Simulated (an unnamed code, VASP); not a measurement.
**MgTe: VASP beside the unnamed code**

File INCAR:

```
SYSTEM = MgTe
ALGO = Normal ; EDIFF = 1E-7
EDIFFG = -0.005 ; ENCUT = 600
GGA = PS ; GGA_COMPAT = .FALSE.
IBRION = 2 ; ISIF = 3
ISMEAR = 0 ; LASPH = .TRUE.
LCHARG = .FALSE. ; LREAL = .FALSE.
LWAVE = .FALSE. ; NELM = 120
NELMIN = 4 ; NSW = 100
PREC = Accurate ; SIGMA = 0.02
```

Contents of KPOINTS:

```
k-points
0
G
  8 8 8
  0 0 0
```

POSCAR

```
MgTe
1.0
    0.0000000000      3.2319988239      3.2319988239
    3.2319988239      0.0000000000      3.2319988239
    3.2319988239      3.2319988239      0.0000000000
Mg Te
1 1
Direct
    0.0000000000      0.0000000000      0.0000000000
    0.7500000000      0.7500000000      0.7500000000
```

Input for the unnamed code:

```yaml
crystal:
  lattice:
    - [0.0, 3.2319988239, 3.2319988239]
    - [3.2319988239, 0.0, 3.2319988239]
    - [3.2319988239, 3.2319988239, 0.0]
  atoms:
    - { symbol: Mg, position: [0.0, 0.0, 0.0] }
    - { symbol: Te, position: [0.75, 0.75, 0.75] }
basis:
  ecutwfc: 420
kpoints:
  mp_grid: { grid: [8, 8, 8] }
hamiltonian:
  xc: pbesol
scf:
  occupations: { method: gaussian, width: 0.02 }
output:
  forces: true
  stress: true
  eigenvalues: true
  write_density: true
  write_potential: true
  elf: true
  volumetric_format: npy
relax:
  adjacent_minimum: "off"
  f_tol: 0.005
  max_steps: 80
  cell: { stress_tol: 0.05 }
```

Alike in both runs: task relaxation of cell and atoms; functional PBEsol; k mesh 8 × 8 × 8; occupations gaussian, width 0.02 eV; no spin polarisation.

```csv
,VASP,unnamed code
version,VASP 6.6.1,unnamed code
potentials or method,"VASP PAW PBE potentials, release 64 (Mg, Te), cutoff 600 eV","scalar-relativistic, plane waves, PAW"
valence electrons in the cell,8,26
```

The unnamed code gave:

| Quantity | Value |
| --- | --- |
| gap on the k mesh at the Fermi level, each at its own relaxed structure (eV) | 2.35 |
| relaxed volume (Å³/atom) | 33.37 |
| relaxed cell length with the largest relative difference (Å) | 4.553 |

Task: Estimate VASP's values.

Result: gap on the k mesh at the Fermi level, each at its own relaxed structure (eV): 2.35; relaxed volume (Å³/atom): 33.40; relaxed cell length with the largest relative difference (Å): 4.554.

VASP's potentials were made for PBE, not for PBEsol. VASP's potentials hold 8 valence electrons a cell and the unnamed code's 26, so a difference there can come from the potentials and not from the codes.

Neither program's run includes spin-orbit coupling.

How long it took:

|  | VASP | unnamed code |
| --- | --- | --- |
| wall time | not given | 4.5 s |
| run on | 1 core | 4 threads |
| processor | AMD EPYC 9R45 (Zen 5) | Arm Neoverse V1 |
| launch command | `mpirun -np 1 vasp_std > vasp.out` | `dft run input.yaml --threads 4 --pin off --max-ram 9216MiB --backend cpu --events-out ev --progress --plain --runs-dir out` |

Each run was timed once on a host shared with other jobs, which can slow it. The unnamed code's time covers its whole relaxation, of 4 steps. The unnamed code was a development build.
